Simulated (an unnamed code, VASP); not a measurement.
Ge in VASP and in the unnamed code

The input INCAR:

```
PREC = Accurate
ENCUT = 600
EDIFF = 1E-6
ISMEAR = -1
SIGMA = 0.1
LREAL = False
LASPH = True
NELM = 100
ALGO = Normal
ISIF = 3
LWAVE = False
LCHARG = False
GGA = PS
IBRION = 2
NSW = 80
EDIFFG = -0.005
```

File KPOINTS:

```
regular mesh
0
Gamma
  12 12 7
```

File POSCAR:

```
Ge
1.0
    1.4880530000     -2.5946900000      0.0000000000
    1.4880530000      2.5946900000      0.0000000000
    0.0000000000      0.0000000000      4.7275960000
Ge
2
Direct
    0.6665530000      0.3334470000      0.2500000000
    0.3334470000      0.6665530000      0.7500000000
```

Input for the unnamed code:

```yaml
crystal:
  lattice:
    - [1.488053, -2.59469, 0.0]
    - [1.488053, 2.59469, 0.0]
    - [0.0, 0.0, 4.727596]
  atoms:
    - { symbol: Ge, position: [0.666553, 0.333447, 0.25] }
    - { symbol: Ge, position: [0.333447, 0.666553, 0.75] }
kpoints:
  mp_grid: { grid: [12, 12, 7], shift: [0.0, 0.0, 0.0] }
hamiltonian:
  xc: pbesol
  pseudopotentials: { kind: paw }
scf:
  occupations: { method: fermi_dirac, width: 0.1 }
relax:
  f_tol: 0.005
  cell: {}
output:
  dos: { de: 0.05 }
```

Alike in both runs: task relaxation of cell and atoms; functional PBEsol; k mesh 12 × 12 × 7; occupations fermi-dirac, width 0.1 eV; no spin polarisation.

|  | VASP | unnamed code |
| --- | --- | --- |
| version | VASP 6.6.1 | unnamed code |
| potentials or method | VASP PAW PBE potentials, release 64 (Ge_d) | plane waves, PAW |
| plane-wave cutoff (eV) | 600 | 420 |
| valence electrons in the cell | 28 | 28 |

The unnamed code gave:

* gap on the k mesh at the Fermi level, each at its own relaxed structure (eV): none
* relaxed volume (Å³/atom): 18.33
* relaxed length of the cell vector where the two differ most in proportion (Å): 4.686

Question: What did VASP give for the same quantities?

Answer: gap on the k mesh at the Fermi level, each at its own relaxed structure (eV): none; relaxed volume (Å³/atom): 18.35; relaxed length of the cell vector where the two differ most in proportion (Å): 4.688.

VASP's potentials were made for PBE, not for PBEsol. A gap of «none» marks a metal or a gap that the smearing closes.

Time and hardware:

|  | VASP | unnamed code |
| --- | --- | --- |
| wall time | not given | 65 s |
| run on | 1 core | 1 thread |
| processor | Intel Xeon 8259CL | Arm Neoverse V1 |
| launch command | `mpirun -np 1 vasp_std > vasp.out` | `dft run input.yaml --threads 1 --pin off --max-ram 3072MiB --backend cpu --events-out ev --progress --plain --runs-dir out` |

Each time is that of a single run on a host shared with other jobs, which can slow it. The unnamed code's time covers its whole relaxation, of 13 steps. The unnamed code was a development build. These times show the scale of the cost.
